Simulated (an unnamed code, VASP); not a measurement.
**SiC in VASP and in the unnamed code**

INCAR

```
SYSTEM = SiC
PREC = Accurate ; ENCUT = 520
EDIFF = 1E-6 ; ISMEAR = 0
SIGMA = 0.03 ; LREAL = .False.
LASPH = .True. ; NELM = 120
ALGO = Normal ; ISIF = 2
LWAVE = .False. ; LCHARG = .False.
LDIPOL = .True. ; IDIPOL = 3
DIPOL = 0.5 0.5 0.500 ; GGA = PE
NBANDS = 11 ; GGA_COMPAT = .False.
NELMDL = -8
```

KPOINTS

```
regular mesh
0
Gamma
  12 12 1
  0 0 0
```

The input POSCAR:

```
SiC
1.0
    3.0912746483      0.0000000000      0.0000000000
   -1.5456373242      2.6771223755      0.0000000000
    0.0000000000      0.0000000000     16.0000000000
Si C
1 1
Direct
    0.3333333333      0.6666666667      0.5000000000
    0.6666666667      0.3333333333      0.5000000000
```

Input for the unnamed code:

```yaml
crystal:
  lattice:
    - [3.0912746483, 0.0, 0.0]
    - [-1.5456373242, 2.6771223755, 0.0]
    - [0.0, 0.0, 16.0]
  atoms:
    - { symbol: Si, position: [0.3333333333, 0.6666666667, 0.5] }
    - { symbol: C, position: [0.6666666667, 0.3333333333, 0.5] }
basis:
  ecutwfc: 420
kpoints:
  mp_grid: { grid: [12, 12, 1] }
hamiltonian:
  xc: pbe
  pseudopotentials: { kind: paw, paw: { folder: soft_1 } }
scf:
  occupations: { method: gaussian, width: 0.03 }
  n_extra_bands: 6
  max_iter: 160
output:
  forces: true
  eigenvalues: true
  write_density: true
  write_potential: true
  elf: true
  volumetric_format: npy
efield:
  axis: 3
  dipole_correction: true
```

Alike in both runs: task single point; functional PBE; k mesh 12 × 12 × 1; occupations gaussian, width 0.03 eV; no spin polarisation.

|  | VASP | unnamed code |
| --- | --- | --- |
| version | VASP 6.6.1 | unnamed code |
| potentials or method | VASP PAW PBE potentials, release 64 (Si, C) | scalar-relativistic, plane waves, PAW |
| plane-wave cutoff (eV) | 520 | 420 |
| valence electrons in the cell | 8 | 8 |

```tsv
	VASP	unnamed code	unnamed code less VASP
gap on the k mesh at the Fermi level (eV)	2.55	2.55	+0.008
least direct gap on the mesh (eV)	2.57	2.57	+0.008
```

The functional is the same, so the differences come from potentials, cutoffs and numerics.

How long it took:

- unnamed code: 1.3 s of wall time on 2 threads of an Intel Xeon 6975P-C (Granite Rapids), started by `dft run input.yaml --threads 2 --pin off --max-ram 5120MiB --backend cpu --events-out ev --progress --plain --runs-dir out`.

Each time is that of a single run on a host shared with other jobs, which can slow it. A run may also have computed things that aren't shown. The unnamed code was a development build. These times show the scale of the cost.
